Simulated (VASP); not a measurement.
Here is a VASP 6.6.1 calculation.

Contents of INCAR:

```
ALGO = Normal ; EDIFF = 1E-6
ENCUT = 600 ; GGA = PS
GGA_COMPAT = False ; ISIF = 2
ISMEAR = -1 ; ISPIN = 2
LASPH = True ; LCHARG = False
LMAXMIX = 4 ; LORBIT = 11
LREAL = False ; LWAVE = False
MAGMOM = 0 2.4 2.4 2.4 ; NBANDS = 26
NELM = 200 ; PREC = Accurate
SIGMA = 0.1
```

Contents of KPOINTS:

```
k-points
0
Gamma
  3 3 3
```

The input POSCAR:

```
AlFe3
1.0
    3.6392910000      0.0000000000      0.0000000000
    0.0000000000      3.6392910000      0.0000000000
    0.0000000000      0.0000000000      3.6392910000
Al Fe
1 3
Direct
    0.0000000000      0.0000000000      0.0000000000
    0.0000000000      0.5000000000      0.5000000000
    0.5000000000      0.0000000000      0.5000000000
    0.5000000000      0.5000000000      0.0000000000
```

Potentials or basis: VASP PAW PBE potentials, release 64 (Al, Fe).

Run with:

```sh
$ cat potpaw_PBE.64/Al/POTCAR potpaw_PBE.64/Fe/POTCAR > POTCAR
$ mpirun -np 1 vasp_std > vasp.out
```

Q: What does it give for the site moments?

A: Al -0.07; Fe +2.03 μB.

Q: Predict the pressure.

A: -8.8 GPa.

Caveat: the k points lie up to 0.58 Å⁻¹ apart; the PAW data sets were made with another functional, which shifts forces and pressure a little.

The PBEsol single point behind this (4 atoms in its input) took 23 s (wall time) on one MPI rank of Intel Xeon (Emerald Rapids). The host was shared with other jobs.
